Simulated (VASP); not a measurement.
# Zn9O8 (a cell with a defect) in VASP: a series of runs, part 2 of 3

VASP 6.6.1.

**3. Single point, PBE+D3(BJ)**

Input file INCAR:

```
SYSTEM = Zn9O8
ALGO     = Normal         ! electronic algorithm
EDIFF    = 1E-6           ! SCF threshold, eV
ENCUT    = 520            ! plane-wave cutoff, eV
GGA      = PE             ! functional
ISIF     = 2              ! what is computed and relaxed
ISMEAR   = -1             ! smearing method
IVDW     = 12             ! dispersion correction
LASPH    = .True.         ! aspherical terms in the spheres
LCHARG   = .True.         ! write CHGCAR
LELF     = .True.         ! ELF
LREAL    = Auto         
LVHAR    = .True.       
LWAVE    = .False.        ! write WAVECAR
NBANDS   = 92             ! bands
NELM     = 60             ! most SCF steps
PREC     = Accurate       ! precision mode
SIGMA    = 0.05           ! smearing width, eV
```

Input file KPOINTS:

```
k-points
0
Gamma
  2 2 2
  0 0 0
```

Input file POSCAR:

```
Zn9O8
1.0
   -3.2533000000     -5.6348810000      0.0000000000
    4.8799500000     -2.8174400000      0.0000000000
    0.0000000000      0.0000000000      5.2073000000
Zn O
9 8
Direct
    0.5348975503      0.3207578357      0.0246960997
    0.5219509396      0.6853273070      0.4412267394
    0.1389623601      0.9145762243      0.0475870413
    0.3458867096      0.0998316032      0.5087857431
   -0.0146432095      0.3250158806      0.0094674783
   -0.0618668528      0.6974105406      0.4220997446
    0.6835142839      0.8485285750     -0.0810784860
    0.8367620819      0.2732073241      0.5444856259
    0.1901267944      0.5336611032      0.7085053675
    0.6141081472      0.3643639863      0.3601098458
    0.4572101362      0.5984777992      0.8279530659
    0.2284537946      0.8029239500      0.3511032589
    0.3360117983      0.0875310573      0.8473873216
    0.0733072851      0.2125412331      0.3148656693
   -0.0647582231      0.6310355788      0.9929906093
    0.6987648468      0.9365037912      0.4449906862
    0.7623348548      0.1627483854      0.8742342481
```

Potentials or basis: VASP PAW PBE potentials, release 64 (Zn, O).

On the command line:

```sh
> cat potpaw_PBE.64/Zn/POTCAR potpaw_PBE.64/O/POTCAR > POTCAR
> mpirun -np 1 vasp_std > vasp.out
```

OUTCAR:

```text
SYSTEM = Zn9O8
   EDIFF = 1E-6
   ENCUT = 520
   GGA = PE
   ISIF = 2
   ISMEAR = -1
   IVDW = 12
   LASPH = .True.
   LREAL = Auto
   NELM = 60
   PREC = Accurate
 IVDW          = 12

 ion  position               nearest neighbor table
   1  0.535  0.321  0.025-  10 1.84  17 1.90  11 1.94  13 2.06   7 2.88   5 2.93   2 2.99   9 3.03

   2  0.522  0.685  0.441-  16 1.82  10 1.95  12 2.08  11 2.11   4 2.63   9 2.71   6 2.71   7 2.85
                             1 2.99
   3  0.139  0.915  0.048-  12 1.80  13 1.92  15 2.10  14 2.22   5 2.53   6 2.65   9 2.80   4 2.94
[... 10 lines left out ...]
   9  0.190  0.534  0.709-  11 1.88  15 2.29   5 2.37   6 2.40  12 2.41   2 2.71   3 2.80   4 2.84
                             8 2.86   1 3.03
  10  0.614  0.364  0.360-   8 1.81   1 1.84   2 1.95   4 2.42
  11  0.457  0.598  0.828-   9 1.88   1 1.94   7 2.09   2 2.11
  12  0.228  0.803  0.351-   3 1.80   4 2.01   6 2.01   2 2.08   9 2.41
  13  0.336  0.088  0.847-   4 1.77   3 1.92   1 2.06
  14  0.073  0.213  0.315-   5 1.81   8 1.98   4 2.14   3 2.22
  15  0.935  0.631  0.993-   5 1.76   7 2.08   3 2.10   6 2.27   9 2.29
  16  0.699  0.937  0.445-   2 1.82   6 2.06   8 2.16   4 2.50
[... 207 lines left out ...]
  band No.  band energies     occupation
      1     -16.8443      2.00000
      2     -16.2382      2.00000
      3     -15.9342      2.00000
      4     -15.8223      2.00000
      5     -15.6950      2.00000
      6     -15.4683      2.00000
[... 733 lines left out ...]
     89       9.5312      0.00000
     90       9.8062      0.00000
 [bands above 90 left out]

------------------------ aborting loop because EDIFF is reached ----------------------------------------

 Edisp (eV)   -4.29140

 E8    (eV) :    -1.6358

  FORCE on cell =-STRESS in cart. coord.  units (eV):
  Direction    XX          YY          ZZ          XY          YZ          ZX
  --------------------------------------------------------------------------------------
  -------------------------------------------------------------------------------------
  Total      21.94393    10.54874    25.30581    -4.48850     0.55797    -2.47928
  in kB     184.15082    88.52373   212.36325   -37.66696     4.68241   -20.80578
  external pressure =      161.68 kB  Pullay stress =        0.00 kB

 VOLUME and BASIS-vectors are now :
 -----------------------------------------------------------------------------
  energy-cutoff  :      520.00
  volume of cell :      190.92
      direct lattice vectors                 reciprocal lattice vectors
    -3.253300000 -5.634881000  0.000000000    -0.076845039 -0.133099534  0.000000000
     4.879950000 -2.817440000  0.000000000     0.153690106 -0.088733022  0.000000000
     0.000000000  0.000000000  5.207300000     0.000000000  0.000000000  0.192038100

 POSITION                                       TOTAL-FORCE (eV/Angst)
 -----------------------------------------------------------------------------------
     -0.17490     -3.91780      0.12860         0.587345      1.208597     -0.718361
      1.64630     -4.87200      2.29760        -0.772815      1.796962     -0.162423
      4.01100     -3.35980      0.24780         0.462200     -0.009391     -1.879681
     -0.63810     -2.23030      2.64940         0.918536     -0.247231     -2.745803
     -1.61960     -6.46808      0.04930        -1.942730      0.200008      0.114457
      0.35130     -7.25118      2.19800         0.632790      0.171368     -0.125611
[... 9 lines left out ...]
      2.29680     -6.57600      2.31720        -1.215385     -0.756770     -0.509255
     -1.68590     -4.75420      4.55240        -0.838187      0.332745      0.289533
 -----------------------------------------------------------------------------------
    total drift:                                0.004182      0.004264      0.008397

  FREE ENERGIE OF THE ION-ELECTRON SYSTEM (eV)
  ---------------------------------------------------
  free  energy   TOTEN  =       -68.2250411801 eV

  energy  without entropy=      -68.2238901327  energy(sigma->0) =      -68.22446566
```

Run time: 3.6 min. Hardware: 1 thread of Intel Xeon Platinum 8259CL at 2.50GHz (Skylake/Cascade Lake), shared host; peak memory 0.32 GiB.

What came out:

| Quantity | Value |
| --- | --- |
| Free energy | -68.2250 eV |
| Pressure | 16.2 GPa |
| Largest force | 5.218 eV/Å |
| Band gap on the k mesh | 0.52 eV |
| Dispersion energy per atom | -0.252 eV |

Forces on the atoms (eV/Å):
```
Zn   0.587  1.209 -0.718
Zn  -0.773  1.797 -0.162
Zn   0.462 -0.009 -1.880
Zn   0.919 -0.247 -2.746
Zn  -1.943  0.200  0.114
Zn   0.633  0.171 -0.126
Zn  -0.999  1.149 -0.252
Zn  -1.464 -0.989 -0.358
Zn   0.181  0.141 -0.887
O    2.471  1.751 -0.032
O    0.354 -1.249  0.410
O   -2.456 -1.054  2.318
O    0.466 -0.067  2.624
O   -1.301 -0.846  1.076
O    4.917 -1.533  0.840
O   -1.215 -0.757 -0.509
O   -0.838  0.333  0.290
```

Levels at points of the mesh, in eV from the valence-band top:
```csv
k point,band 74,band 75,band 76,band 77,band 78,band 79,band 80,band 81,band 82,band 83
"(0.00, 0.00, 0.00)",-2.26,-2.01,-1.85,-1.70,-1.57,1.28,1.81,2.81,3.04,3.16
"(0.50, 0.00, 0.00)",-2.39,-1.92,-1.90,-1.80,-0.62,0.59,1.79,2.73,3.41,3.86
"(0.00, 0.50, 0.00)",-2.27,-2.25,-1.95,-1.84,-0.59,0.52,1.97,2.56,3.21,3.54
"(0.50, 0.50, 0.00)",-2.37,-2.09,-1.97,-1.91,-0.32,1.09,1.82,2.23,2.87,4.16
"(0.00, 0.00, 0.50)",-2.21,-2.11,-1.98,-1.81,-0.44,0.60,2.20,2.73,2.97,3.39
"(0.50, 0.00, 0.50)",-2.17,-2.06,-1.97,-1.84,-0.18,1.25,1.70,2.17,3.05,3.63
"(0.00, 0.50, 0.50)",-2.34,-2.28,-2.11,-2.03,-0.15,1.40,1.72,2.27,2.97,3.30
"(0.50, 0.50, 0.50)",-2.48,-2.19,-2.10,-1.90,0.00,1.71,2.14,2.59,2.85,3.14
```

Caveat: the k points lie up to 0.60 Å⁻¹ apart.

**4. Single point, PBE+D3(BJ)**

Input file INCAR:

```
SYSTEM = Zn9O8
ALGO = Normal
EDIFF = 1E-7
ENCUT = 520
GGA = PE
ISIF = 2
ISMEAR = -1
IVDW = 12
LASPH = .TRUE.
LCHARG = .FALSE.
LREAL = Auto
LWAVE = .FALSE.
NBANDS = 92
NELM = 80
PREC = Accurate
SIGMA = 0.05
```

Input file KPOINTS:

```
k-points
0
G
  2 2 2
  0 0 0
```

Input file POSCAR:

```
Zn9O8
1.0
   -3.2533000000     -5.6348810000      0.0000000000
    4.8799500000     -2.8174400000      0.0000000000
    0.0000000000      0.0000000000      5.2073000000
Zn O
9 8
Direct
    0.4791291748      0.4189491582      0.0279415436
    0.5603552910      0.6389007814      0.4801528623
    0.2302104499      0.8585423327      0.0343556162
    0.3815032220      0.0457062946      0.5224972635
   -0.0124325760      0.3499120074      0.0445912469
   -0.0095503252      0.7923913006      0.3928907495
    0.6924952394      0.9013401290     -0.0507364661
    0.7792106909      0.2336307013      0.5333282123
    0.1374290957      0.4376680247      0.5908244196
    0.4721293738      0.3452450316      0.3791792292
    0.4643309182      0.6882668421      0.8774604882
    0.2691180119      0.7275938540      0.3746279262
    0.2395434864      0.1664990060      0.8721218290
    0.0478086775      0.1487179111      0.3654869126
   -0.0537543713      0.6822858644      1.0255986788
    0.7018184922      0.9088876117      0.4350047049
    0.7078985308      0.2155772683      0.8881762142
```

Potentials or basis: VASP PAW PBE potentials, release 64 (Zn, O).

On the command line:

```sh
> cat potpaw_PBE.64/Zn/POTCAR potpaw_PBE.64/O/POTCAR > POTCAR
> mpirun -np 1 vasp_std > vasp.out
```

OUTCAR:

```text
SYSTEM = Zn9O8
   EDIFF = 1E-7
   ENCUT = 520
   GGA = PE
   ISIF = 2
   ISMEAR = -1
   IVDW = 12
   LASPH = .TRUE.
   LREAL = Auto
   NELM = 80
   PREC = Accurate
 IVDW          = 12

 ion  position               nearest neighbor table
   1  0.479  0.419  0.028-  11 1.71  10 1.88  17 2.01  13 2.26   2 2.71   3 2.96
   2  0.560  0.639  0.480-  16 1.79  10 1.83  12 2.04  11 2.18   4 2.58   8 2.71   1 2.71   6 2.96
                             7 2.98   9 3.03
   3  0.230  0.859  0.034-  13 1.93  12 1.94  11 1.98  15 2.10   6 2.46   4 2.92   1 2.96   4 3.03

   4  0.382  0.046  0.522-  10 1.94  12 2.08  13 2.15  16 2.27  14 2.39   2 2.58   9 2.74   8 2.80
                             3 2.92   6 2.99   3 3.03
   5  0.988  0.350  0.045-  15 1.89  14 2.06  17 2.13  13 2.14   9 2.60   8 2.96   9 3.05
   6  0.990  0.792  0.393-  12 1.85  16 2.00  15 2.03  14 2.05   9 2.44   3 2.46   8 2.93   2 2.96
                             4 2.99
   7  0.692  0.901  0.949-  17 1.80  11 1.95  15 2.10   8 2.92   2 2.98
   8  0.779  0.234  0.533-  17 1.91  16 1.97  14 2.01  10 2.24   9 2.62   2 2.71   4 2.80   7 2.92
                             6 2.93   5 2.96
   9  0.137  0.438  0.591-  14 2.09  12 2.16  13 2.22   6 2.44  10 2.50   5 2.60   8 2.62   4 2.74
                             2 3.03   5 3.05
  10  0.472  0.345  0.379-   2 1.83   1 1.88   4 1.94   8 2.24   9 2.50
[... 953 lines left out ...]
     89       9.4713      0.00000
     90      10.5077      0.00000
 [bands above 90 left out]

------------------------ aborting loop because EDIFF is reached ----------------------------------------

 Edisp (eV)   -4.28614

 E8    (eV) :    -1.6323

  FORCE on cell =-STRESS in cart. coord.  units (eV):
  Direction    XX          YY          ZZ          XY          YZ          ZX
  --------------------------------------------------------------------------------------
  -------------------------------------------------------------------------------------
  Total      19.74488    14.62654    14.64549    -5.16185     3.85513    -1.66237
  in kB     165.69664   122.74411   122.90320   -43.31761    32.35180   -13.95040
  external pressure =      137.11 kB  Pullay stress =        0.00 kB

 VOLUME and BASIS-vectors are now :
 -----------------------------------------------------------------------------
  energy-cutoff  :      520.00
  volume of cell :      190.92
      direct lattice vectors                 reciprocal lattice vectors
    -3.253300000 -5.634881000  0.000000000    -0.076845039 -0.133099534  0.000000000
     4.879950000 -2.817440000  0.000000000     0.153690106 -0.088733022  0.000000000
     0.000000000  0.000000000  5.207300000     0.000000000  0.000000000  0.192038100

 POSITION                                       TOTAL-FORCE (eV/Angst)
 -----------------------------------------------------------------------------------
      0.48570     -3.88020      0.14550        -3.794543      2.232922      0.593094
      1.29480     -4.95760      2.50030        -0.602699      0.392233      1.190479
      3.44070     -3.71610      0.17890         0.606426      0.333753     -1.377466
     -1.01810     -2.27850      2.72080         0.644342      0.842130      0.324291
     -1.50530     -6.55068      0.23220        -0.792856      0.664863      0.080720
      0.64460     -7.81358      2.04590         1.419903      2.272006      0.961243
[... 9 lines left out ...]
      2.15210     -6.51540      2.26520         0.852341     -0.229681     -0.401697
     -1.25100     -4.59630      4.62500         0.883482     -0.992780      0.913798
 -----------------------------------------------------------------------------------
    total drift:                                0.001863      0.005825     -0.014295

  FREE ENERGIE OF THE ION-ELECTRON SYSTEM (eV)
  ---------------------------------------------------
  free  energy   TOTEN  =       -69.7318973750 eV

  energy  without entropy=      -69.7163544301  energy(sigma->0) =      -69.72412590
```

OSZICAR:

```text
N       E                     dE             d eps       ncg     rms          rms(c)
DAV:   1     0.202423351377E+04    0.20242E+04   -0.70777E+04  1472   0.256E+03
DAV:   2     0.351501853907E+03   -0.16727E+04   -0.15980E+04  1472   0.666E+02
DAV:   3    -0.392049322986E+02   -0.39071E+03   -0.37605E+03  1552   0.258E+02
[... 10 lines left out ...]
DAV:  14    -0.654457513041E+02   -0.48207E-04   -0.30398E-04  1784   0.175E-01    0.244E-02
DAV:  15    -0.654457550208E+02   -0.37168E-05   -0.36059E-05  1768   0.978E-02    0.114E-02
DAV:  16    -0.654457569446E+02   -0.19238E-05   -0.12477E-05  1792   0.423E-02    0.527E-03
DAV:  17    -0.654457577178E+02   -0.77317E-06   -0.49846E-06  1640   0.187E-02    0.354E-03
DAV:  18    -0.654457576075E+02    0.11031E-06   -0.13996E-06  1808   0.141E-02    0.211E-03
DAV:  19    -0.654457576236E+02   -0.16189E-07   -0.41889E-07  1328   0.642E-03
   1 F= -.69731897E+02 E0= -.69724126E+02  d E =-.155429E-01
```

It took 3.9 min on 1 thread of Intel Xeon Platinum 8259CL at 2.50GHz (Skylake/Cascade Lake), shared host; peak memory 0.32 GiB.

Results:

```yaml
Free_energy: -69.7319 eV
Pressure: 13.7 GPa
Largest_force: 4.443 eV/Å
Band_gap_on_the_k_mesh: 0.09 eV
Dispersion_energy_per_atom: -0.252 eV
```

Forces on the atoms (eV/Å):
```
Zn  -3.795  2.233  0.593
Zn  -0.603  0.392  1.190
Zn   0.606  0.334 -1.377
Zn   0.644  0.842  0.324
Zn  -0.793  0.665  0.081
Zn   1.420  2.272  0.961
Zn  -2.236  0.171  0.893
Zn   0.659 -0.975 -0.680
Zn  -0.191  0.519 -0.025
O   -1.737  0.551  0.661
O    2.778 -1.740 -2.205
O   -0.288 -2.183  0.689
O    0.220 -0.959 -0.584
O    0.263 -0.502 -0.720
O    1.317 -0.397 -0.314
O    0.852 -0.230 -0.402
O    0.883 -0.993  0.914
```

Stress tensor (GPa, compression positive):
```
16.57 -4.33 -1.40
-4.33 12.27  3.24
-1.40  3.24 12.29
```

Caveat: the k points lie up to 0.60 Å⁻¹ apart.

(Continued in part 3 of 3.)
